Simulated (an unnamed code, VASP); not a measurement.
**One calculation of BAs, two programs**

```
B As
1.0
     2.93437    0.00000    0.00000
     0.00000    2.93437    0.00000
     0.00000    0.00000    2.93437
B As
1 1
Cartesian
  1.4672 1.4672 1.4672
  0.0000 0.0000 0.0000
```

Alike in both runs: task single point; functional r2SCAN0; k mesh 5 × 5 × 5; occupations fermi-dirac, width 0.05 eV; no spin polarisation.

|  | VASP | unnamed code |
| --- | --- | --- |
| version | VASP 6.6.1 | unnamed code |
| potentials or method | VASP PAW PBE potentials, release 64 (B, As) | unnamed-code PAW |
| plane-wave cutoff (eV) | 520 | 500 |
| valence electrons in the cell | 8 | 18 |

```tsv
	VASP	unnamed code	unnamed code less VASP
gap on the k mesh at the Fermi level (eV)	none	none	-
pressure (GPa)	-7.5	-7.0	+0.56
```

VASP's potentials were made for PBE, not for r2SCAN0. A gap of «none» marks a metal or a gap that the smearing closes. VASP's potentials hold 8 valence electrons a cell and the unnamed code's 18, so a difference there can come from the potentials and not from the codes.

The k mesh is coarse, so the values compare programs but aren't converged.

Cost of the runs:

- unnamed code: 39 s of wall time on 1 NVIDIA H100 GPU, with 2 threads of an AMD EPYC 7R13 (Zen 3).

Each time is that of a single run on a host shared with other jobs, which can slow it. A time includes anything else that the run computed. The unnamed code was a development build.
